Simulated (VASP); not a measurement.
A run of VASP 6.6.1 is set up as follows.

The input POSCAR:

```
NaHF2
1.0
    1.7695328205      1.0216402503      4.5876785719
   -1.7695328205      1.0216402503      4.5876785719
    0.0000000000     -2.0432805005      4.5876785719
Na H F
1 1 2
Direct
    0.0000000000      0.0000000000      0.0000000000
    0.5000000000      0.5000000000      0.5000000000
    0.4171679340      0.4171679340      0.4171679340
    0.5828320660      0.5828320660      0.5828320660
```

INCAR.step1

```
SYSTEM = NaHF2
PREC     = Accurate       ! precision mode
ENCUT    = 520            ! plane-wave cutoff, eV
ISMEAR   = 0              ! smearing method
SIGMA    = 0.01           ! smearing width, eV
LREAL    = .FALSE.        ! projectors in reciprocal space
LASPH    = .TRUE.         ! aspherical terms in the spheres
NELM     = 80             ! most SCF steps
NBANDS   = 19             ! bands
GGA      = PE             ! functional
ALGO     = Normal         ! electronic algorithm
EDIFF    = 1E-4           ! SCF threshold, eV
LWAVE    = .TRUE.         ! write WAVECAR
LCHARG   = .FALSE.        ! write CHGCAR
```

File INCAR.step2:

```
SYSTEM = NaHF2
PREC     = Accurate       ! precision mode
ENCUT    = 520            ! plane-wave cutoff, eV
EDIFF    = 1E-6           ! SCF threshold, eV
ISMEAR   = 0              ! smearing method
SIGMA    = 0.01           ! smearing width, eV
LREAL    = .FALSE.        ! projectors in reciprocal space
LASPH    = .TRUE.         ! aspherical terms in the spheres
NELM     = 80             ! most SCF steps
ALGO     = Normal         ! electronic algorithm
ISIF     = 2              ! what is computed and relaxed
LWAVE    = .FALSE.        ! write WAVECAR
LCHARG   = .FALSE.        ! write CHGCAR
METAGGA  = R2SCAN         ! meta-GGA
LMIXTAU  = .TRUE.       
NBANDS   = 19             ! bands
ISTART   = 1
```

KPOINTS

```
Automatic mesh
0
G
  8 8 8
  0 0 0
```

Potentials or basis: VASP PAW PBE potentials, release 64 (Na_pv, H, F).

Command:

```sh
$ cat potpaw_PBE.64/Na_pv/POTCAR potpaw_PBE.64/H/POTCAR potpaw_PBE.64/F/POTCAR > POTCAR
$ cp INCAR.step1 INCAR
$ mpirun -np 1 vasp_std > vasp.out
$ cp INCAR.step2 INCAR
$ mpirun -np 1 vasp_std > vasp.out
```

Task: Predict the pressure.

Result: -2.3 GPa.

Task: Estimate the band gap on the k mesh.

Result: 7.58 eV (least direct gap 7.65 eV).

Stress tensor (GPa, compression positive):
```
-2.56  0.00  0.00
 0.00 -2.56  0.00
 0.00  0.00 -1.70
```

Caveat: the PAW data sets were made with another functional, which shifts forces and pressure a little. A k mesh can miss the band edges.

Cost: the r2SCAN single point behind this (4 atoms in its input) needed 5 min on one MPI rank of Intel Xeon Platinum 8375C (Ice Lake). The host was shared with other jobs, which can slow a run.
